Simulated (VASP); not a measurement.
# CdBi3O (P4/mmm) in VASP: single point with PBE

Aim: the single point of CdBi3O with PBE.

Everything below comes from runs of VASP 6.6.1. Logs are shortened: lines on timing, memory, paths and dates and some standing lists are left out, and cuts for length are marked.

## 1. The cell of the first run

It takes space group P4/mmm (No. 123, tetragonal). The conventional cell has a = 4.527 Å, b = 4.527 Å, c = 7.422 Å, α = 90.00°, β = 90.00°, γ = 90.00°. Within 2.8 Å of Cd (site symmetry 4/mmm) lie 2 Bi at 2.11 Å. Bi (site symmetry 4mm) has 1 O at 1.61 Å and 1 Cd at 2.11 Å within 2.2 Å. Within 4.2 Å of Bi (site symmetry 4/mmm) lie 4 O at 3.20 Å and 8 Bi at 3.58 Å. O (site symmetry 4/mmm) has 2 Bi at 1.61 Å within 2.1 Å.

The cell was generated, and may not be a known phase.

## 2. Single point, PBE

The input, INCAR:

```
ALGO = Normal ; EDIFF = 1E-6
ENCUT = 700 ; GGA = PE
GGA_COMPAT = False ; ISIF = 2
ISMEAR = 0 ; LASPH = True
LCHARG = False ; LREAL = False
LWAVE = False ; NBANDS = 44
NELM = 120 ; PREC = Accurate
SIGMA = 0.1
```

The input, KPOINTS:

```
k-points
0
Gamma
  4 4 4
```

The input, POSCAR:

```
CdBi3O
1.0
    4.5272872900      0.0000000000      0.0000000000
    0.0000000000      4.5272872900      0.0000000000
    0.0000000000      0.0000000000      7.4219264700
Cd Bi O
1 3 1
Direct
    0.0000000000      0.0000000000      0.5000000000
    0.0000000000      0.0000000000      0.7836682200
    0.0000000000      0.0000000000      0.2163317800
    0.5000000000      0.5000000000      0.0000000000
    0.0000000000      0.0000000000      0.0000000000
```

Potentials or basis: VASP PAW PBE potentials, release 64 (Cd_sv_GW, Bi_d, O).

Launch:

```console
$ cat potpaw_PBE.64/Cd_sv_GW/POTCAR potpaw_PBE.64/Bi_d/POTCAR potpaw_PBE.64/O/POTCAR > POTCAR
$ mpirun -np 1 vasp_std > vasp.out
```

OUTCAR:

```text
EDIFF = 1E-6
   ENCUT = 700
   GGA = PE
   ISIF = 2
   ISMEAR = 0
   LASPH = True
   LREAL = False
   NELM = 120
   PREC = Accurate

 ion  position               nearest neighbor table
   1  0.000  0.000  0.500-   2 2.11   3 2.11
   2  0.000  0.000  0.784-   5 1.61   1 2.11   3 3.21   4 3.58   4 3.58   4 3.58   4 3.58
   3  0.000  0.000  0.216-   5 1.61   1 2.11   2 3.21   4 3.58   4 3.58   4 3.58   4 3.58
   4  0.500  0.500  0.000-   2 3.58   3 3.58   2 3.58   3 3.58   2 3.58   3 3.58   2 3.58   3 3.58

   5  0.000  0.000  0.000-   2 1.61   3 1.61

  LATTYP: Found a simple tetragonal cell.
 ALAT       =     4.5272872900
 C/A-ratio  =     1.6393760755

  Lattice vectors:

 A1 = (   4.5272872900,   0.0000000000,   0.0000000000)
 A2 = (   0.0000000000,   4.5272872900,   0.0000000000)
 A3 = (   0.0000000000,   0.0000000000,   7.4219264700)

Analysis of symmetry for initial positions (statically):
=====================================================================
 Subroutine PRICEL returns:
 Original cell was already a primitive cell.

 Routine SETGRP: Setting up the symmetry group for a
 simple tetragonal supercell.

 Subroutine GETGRP returns: Found 16 space group operations
 (whereof 16 operations were pure point group operations)
 out of a pool of 16 trial point group operations.

The static configuration has the point symmetry D_4h.

Analysis of symmetry for dynamics (positions and initial velocities):
=====================================================================
 Subroutine PRICEL returns:
 Original cell was already a primitive cell.

 Routine SETGRP: Setting up the symmetry group for a
 simple tetragonal supercell.

 Subroutine GETGRP returns: Found 16 space group operations
 (whereof 16 operations were pure point group operations)
 out of a pool of 16 trial point group operations.

The dynamic configuration has the point symmetry D_4h.

 Subroutine INISYM returns: Found 16 space group operations
 (whereof 16 operations are pure point group operations),
 and found     1 'primitive' translations

----------------------------------------------------------------------------------------

                                     Primitive cell

  volume of cell :     152.1223

  direct lattice vectors                    reciprocal lattice vectors
     4.527287290  0.000000000  0.000000000     0.220882824  0.000000000  0.000000000
     0.000000000  4.527287290  0.000000000     0.000000000  0.220882824  0.000000000
     0.000000000  0.000000000  7.421926470     0.000000000  0.000000000  0.134735908

  length of vectors
     4.527287290  4.527287290  7.421926470     0.220882824  0.220882824  0.134735908

  position of ions in fractional coordinates (direct lattice)
     0.000000000  0.000000000  0.500000000
     0.000000000  0.000000000  0.783668220
     0.000000000  0.000000000  0.216331780
     0.500000000  0.500000000  0.000000000
     0.000000000  0.000000000  0.000000000

  ion indices of the primitive-cell ions
   primitive index   ion index
                 1           1
                 2           2
                 3           3
                 4           4
                 5           5

----------------------------------------------------------------------------------------

 KPOINTS: k-points

Automatic generation of k-mesh.
 Grid dimensions read from file:
 generate k-points for:    4    4    4

 Generating k-lattice:

  Cartesian coordinates                     Fractional coordinates (reciprocal lattice)
     0.055220706  0.000000000  0.000000000     0.250000000  0.000000000  0.000000000
     0.000000000  0.055220706  0.000000000     0.000000000  0.250000000  0.000000000
     0.000000000  0.000000000  0.033683977     0.000000000  0.000000000  0.250000000

  Length of vectors
     0.055220706  0.055220706  0.033683977

  Shift w.r.t. Gamma in fractional coordinates (k-lattice)
     0.000000000  0.000000000  0.000000000

 Subroutine IBZKPT returns following result:
 ===========================================

 Found     18 irreducible k-points:

 Following reciprocal coordinates:
            Coordinates               Weight
  0.000000  0.000000  0.000000      1.000000
  0.250000  0.000000  0.000000      4.000000
  0.500000  0.000000  0.000000      2.000000
  0.250000  0.250000  0.000000      4.000000
  0.500000  0.250000  0.000000      4.000000
  0.500000  0.500000  0.000000      1.000000
[... 10 lines left out ...]
  0.500000  0.250000  0.500000      4.000000
  0.500000  0.500000  0.500000      1.000000
   k-points           NKPTS =     18   k-points in BZ     NKDIM =     18   number of bands    NBANDS=     44
   number of dos      NEDOS =    301   number of ions     NIONS =      5
   total plane-waves  NPLWV = 102400
   dimension x,y,z NGX =    40 NGY =   40 NGZ =   64
   dimension x,y,z NGXF=    80 NGYF=   80 NGZF=  128
   ions per type =               1   3   1
   NGX,Y,Z   is equivalent  to a cutoff of  14.69, 14.69, 14.34 a.u.
   NGXF,Y,Z  is equivalent  to a cutoff of  29.38, 29.38, 28.67 a.u.
 SYSTEM =  unknown system
   PREC   = accura    normal or accurate (medium, high low for compatibility)
   ISTART =      0    job   : 0-new  1-cont  2-samecut
   ICHARG =      2    charge: 1-file 2-atom 10-const
   ISPIN  =      1    spin polarized calculation?
   LNONCOLLINEAR =      F non collinear calculations
   LSORBIT =      F    spin-orbit coupling
   LASPH  =      T    aspherical Exc in radial PAW
   ENCUT  =  700.0 eV  51.45 Ry    7.17 a.u.   9.77  9.77 16.01*2*pi/ulx,y,z
   NELM   =    120;   NELMIN=  2; NELMDL= -5     # of ELM steps
   EDIFF  = 0.1E-05   stopping-criterion for ELM
   LREAL  =      F    real-space projection
   EDIFFG = 0.1E-04   stopping-criterion for IOM
   NSW    =      0    number of steps for IOM
   IBRION =     -1    ionic relax: 0-MD 1-quasi-New 2-CG
   NFREE  =      0    steps in history (QN), initial steepest desc. (CG)
   ISIF   =      2    stress and relaxation
   ISYM   =      2    0-nonsym 1-usesym 2-fastsym
   POTIM  = 0.5000    time-step for ionic-motion
   TEBEG  =    0.0;   TEEND  =   0.0 temperature during run
   PSTRESS=    0.0 pullay stress
   NELECT =      71.0000    total number of electrons
   NUPDOWN=      -1.0000    fix difference up-down
   EMIN   =  10.00;   EMAX   =-10.00  energy-range for DOS
   EFERMI =   0.00;   METHOD = LEGACY
   ISMEAR =     0;   SIGMA  =   0.10  broadening in eV -4-tet -1-fermi 0-gaus
   EFERMI_NEDOS =   21; number of points for ismear=-14 and -15
   IALGO  =     38    algorithm
   IMIX   =      4    mixing-type and parameters
     AMIX     =   0.40;   BMIX     =  1.00
     AMIX_MAG =   1.60;   BMIX_MAG =  1.00
  volume/ion in A,a.u.               =      30.42       205.31
  Fermi-wavevector in a.u.,A,eV,Ry     =   1.269882  2.399729 21.940758  1.612600
  Thomas-Fermi vector in A             =   2.402899
   LORBIT       =      0    0 simple, 1 ext, 2 COOP (PROOUT), +10 PAW based schemes
   GGA     = PE    functional components
   LHFCALC =     F    Hartree Fock is set to
   AEXX    =    0.0000 exact exchange contribution
   IVDW    =     0    specifies the selected vdW correction
   LEPSILON=     F    determine dielectric tensor
   LRPA    =     F    only Hartree local field effects (RPA)
 non-spin polarized calculation
 Gauss-broadening in eV      SIGMA  =   0.10
  energy-cutoff  :      700.00
  volume of cell :      152.12
 maximum number of plane-waves:      6432
 NGX is ok and might be reduce to    40

 number of electron      71.0000009 magnetization

 Free energy of the ion-electron system (eV)
  ---------------------------------------------------
  ext. energy  EPLUGINS =         0.00000000
  ---------------------------------------------------
  free energy    TOTEN  =         1.16273690 eV

  energy without entropy =        1.18673447  energy(sigma->0) =        1.17473568

 E-fermi :   5.3481     XC(G=0):  -9.0038

 val. band max:        5.3165070642   @ k =   0.2500   0.0000   0.2500
 cond. band min:       5.3618463337   @ k =   0.5000   0.0000   0.0000
 fundamental gap:      0.0453392696
 Fermi energy:         5.3481106738

 k-point     1 :       0.0000    0.0000    0.0000
  band No.  band energies     occupation
      1    -100.0767      2.00000
      2     -61.7172      2.00000
      3     -60.9054      2.00000
      4     -60.9054      2.00000
      5     -23.5278      2.00000
      6     -20.8080      2.00000
[... 36 lines left out ...]
     43      11.2377      0.00000
     44      11.2829      0.00000

 k-point     2 :       0.2500    0.0000    0.0000
  band No.  band energies     occupation
      1    -100.0767      2.00000
      2     -61.7172      2.00000
      3     -60.9054      2.00000
      4     -60.9054      2.00000
      5     -23.5270      2.00000
      6     -20.8077      2.00000
[... 36 lines left out ...]
     43      11.1772      0.00000
     44      11.2693      0.00000

 k-point     3 :       0.5000    0.0000    0.0000
  band No.  band energies     occupation
      1    -100.0767      2.00000
      2     -61.7172      2.00000
      3     -60.9054      2.00000
      4     -60.9054      2.00000
      5     -23.5263      2.00000
      6     -20.8074      2.00000
[... 36 lines left out ...]
     43      11.1998      0.00000
     44      12.1773      0.00000

 k-point     4 :       0.2500    0.2500    0.0000
  band No.  band energies     occupation
      1    -100.0767      2.00000
      2     -61.7172      2.00000
      3     -60.9054      2.00000
      4     -60.9054      2.00000
      5     -23.5266      2.00000
      6     -20.8074      2.00000
[... 600 lines left out ...]
     43      11.4321      0.00000
     44      11.4813      0.00000

 k-point    17 :       0.5000    0.2500    0.5000
  band No.  band energies     occupation
      1    -100.0767      2.00000
      2     -61.7173      2.00000
      3     -60.9054      2.00000
      4     -60.9054      2.00000
      5     -23.3617      2.00000
      6     -21.1562      2.00000
[... 36 lines left out ...]
     43      11.5294      0.00000
     44      11.8118      0.00000

 k-point    18 :       0.5000    0.5000    0.5000
  band No.  band energies     occupation
      1    -100.0767      2.00000
      2     -61.7173      2.00000
      3     -60.9054      2.00000
      4     -60.9054      2.00000
      5     -23.3616      2.00000
      6     -21.1560      2.00000
[... 36 lines left out ...]
     43      10.1804      0.00000
     44      10.7465      0.00000

------------------------ aborting loop because EDIFF is reached ----------------------------------------

  FORCE on cell =-STRESS in cart. coord.  units (eV):
  Direction    XX          YY          ZZ          XY          YZ          ZX
  --------------------------------------------------------------------------------------
  -------------------------------------------------------------------------------------
  Total        0.9379545      0.9379545    134.5455872      0.0000000     -0.0000000      0.0000000
  in kB        9.8786960      9.8786960   1417.0568844      0.0000000     -0.0000000      0.0000000
  external PRESSURE =     478.9380921 kB  Pullay stress =       0.0000000 kB

 VOLUME and BASIS-vectors are now :
 -----------------------------------------------------------------------------
  energy-cutoff  :      700.00
  volume of cell :      152.12
      direct lattice vectors                 reciprocal lattice vectors
     4.527287290  0.000000000  0.000000000     0.220882824  0.000000000  0.000000000
     0.000000000  4.527287290  0.000000000     0.000000000  0.220882824  0.000000000
     0.000000000  0.000000000  7.421926470     0.000000000  0.000000000  0.134735908

 POSITION                                       TOTAL-FORCE (eV/Angst)
 -----------------------------------------------------------------------------------
      0.00000      0.00000      3.71096         0.000000     -0.000000      0.000000
      0.00000      0.00000      5.81633        -0.000000      0.000000     -8.312597
      0.00000      0.00000      1.60560         0.000000     -0.000000      8.312597
      2.26364      2.26364      0.00000         0.000000     -0.000000      0.000000
      0.00000      0.00000      0.00000         0.000000     -0.000000      0.000000
 -----------------------------------------------------------------------------------
    total drift:                               -0.000000     -0.000000     -0.000000

  FREE ENERGIE OF THE ION-ELECTRON SYSTEM (eV)
  ---------------------------------------------------
  free  energy   TOTEN  =         1.1627368976 eV

  energy  without entropy=        1.1867344709  energy(sigma->0) =        1.17473568
```

Run time: 3.3 min. Hardware: 1 thread of Intel Xeon Platinum 8488C (Sapphire Rapids), shared host; peak memory 0.43 GiB.

What came out:

```yaml
Free_energy: 1.1627 eV
Pressure: 47.9 GPa
Largest_force: 8.313 eV/Å
Band_gap_on_the_k_mesh: zero (an odd number of electrons rules out a gap without spin polarisation)
```

Forces on the atoms (eV/Å):
```
Cd   0.000  0.000  0.000
Bi   0.000  0.000 -8.313
Bi   0.000  0.000  8.313
Bi   0.000  0.000  0.000
O    0.000  0.000  0.000
```

Caveat: the stress differs along the axes, from 1 to 142 GPa; spin-orbit coupling is left out, which moves the levels of the heavy elements; forces of over 1 eV/Å act on the atoms, so gaps and moduli don't describe the material at rest.

The gap in the log of VASP goes by the Fermi energy; the results here count the filled bands.